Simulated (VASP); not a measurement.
Input of a VASP 6.6.1 run:

File INCAR:

```
SYSTEM = Li2PN2
PREC = Accurate
ENCUT = 520
EDIFF = 1E-6
ISMEAR = -1
SIGMA = 0.1
LREAL = .FALSE.
LASPH = .TRUE.
NELM = 80
ALGO = Normal
ISIF = 2
LWAVE = .FALSE.
LCHARG = .FALSE.
GGA = PE
NBANDS = 18
```

Contents of KPOINTS:

```
Automatic mesh
0
G
  4 4 4
  0 0 0
```

The input POSCAR:

```
Li2PN2
1.0
    4.3206400000     -1.0679570000     -0.4735150000
   -0.6587100000      4.5397720000     -0.0423990000
   -0.6938220000      0.3578210000      4.2028820000
N P Li
2 1 2
Direct
    0.2743983842      0.6189340760      0.7047939811
    0.2002642998      0.5094068957      0.1413597843
    0.7487782841      0.6665133737      0.1616010751
    0.4952881320      0.0652585490      0.3522333620
    0.0910974555      0.0402521275      0.7526827214
```

Potentials or basis: VASP PAW PBE potentials, release 64 (N, P, Li_sv).

Run with:

```console
$ cat potpaw_PBE.64/N/POTCAR potpaw_PBE.64/P/POTCAR potpaw_PBE.64/Li_sv/POTCAR > POTCAR
$ mpirun -np 1 vasp_std > vasp.out
```

Task: What does it give for the band gap on the k mesh?

Result: Zero (an odd number of electrons rules out a gap without spin polarisation).

Task: Predict the largest force.

Result: 3.108 eV/Å.

Forces on the atoms (eV/Å):
```
N    0.466  0.130  3.070
N    1.067  0.424 -2.287
P   -1.413 -0.447 -0.882
Li  -0.242 -0.333  0.072
Li   0.122  0.226  0.027
```

Caveat: the k points lie up to 0.39 Å⁻¹ apart, too coarse for converged energies and pressures of a metal; an odd number of electrons without spin polarisation forces a metal; a magnetic or distorted state may lie lower.

Cost: the PBE single point behind this (5 atoms in its input) took 25 s of wall time on one MPI rank of Intel Xeon 8481C. The host was shared with other jobs.
